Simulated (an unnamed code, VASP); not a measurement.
**One calculation of TiO2, two programs**

```
CELL_PARAMETERS angstrom
5.38517 0.00000 -0.02276
0.00000 5.37256 0.00000
-2.71118 0.00000 4.89807
ATOMIC_POSITIONS crystal
Ti 0.50000 0.37603 0.25000
Ti 0.50000 0.62397 0.75000
Ti 0.00000 0.87603 0.25000
Ti 0.00000 0.12397 0.75000
O 0.20532 0.87385 0.66113
O 0.79468 0.12615 0.33887
O 0.79468 0.87385 0.83887
O 0.20532 0.12615 0.16113
O 0.70532 0.37385 0.66113
O 0.29468 0.62615 0.33887
O 0.29468 0.37385 0.83887
O 0.70532 0.62615 0.16113
```

Change from the starting cell: strain along c alone, the other axes held, atoms relaxed: +1.0 %.

Alike in both runs: functional PBE; k mesh 6 × 6 × 6; occupations gaussian, width 0.02 eV; no spin polarisation.

The unnamed code relaxed the structure, and its values are those at the end. VASP's run is a single point on that final structure, the one shown.

```csv
,VASP,unnamed code
version,VASP 6.6.1,unnamed code
potentials or method,"VASP PAW PBE potentials, release 64 (Ti_sv, O)","scalar-relativistic, plane waves, PAW"
plane-wave cutoff (eV),600,420
valence electrons in the cell,96,96
```

```tsv
	VASP	unnamed code	unnamed code less VASP
gap on the k mesh at the Fermi level (eV)	2.12	2.14	+0.022
least direct gap on the mesh (eV)	2.17	2.19	+0.022
pressure (GPa)	-1.2	-1.6	-0.46
rms of the force components (eV/Å)	0.010	0.004	-0.0059
```

The unnamed code's warnings: stress scf threshold loose.

Run times:

- unnamed code: 153 s of wall time on 1 thread of an AMD EPYC 7R43 (Zen 3), started by `dft run input.yaml --threads 1 --pin off --max-ram 2560MiB --backend cpu --events-out ev --progress --plain --runs-dir out`.

Each time is that of a single run on a host shared with other jobs, which can slow it. The unnamed code's time covers its whole relaxation, of 4 steps. The unnamed code was a development build. These times show the scale of the cost.
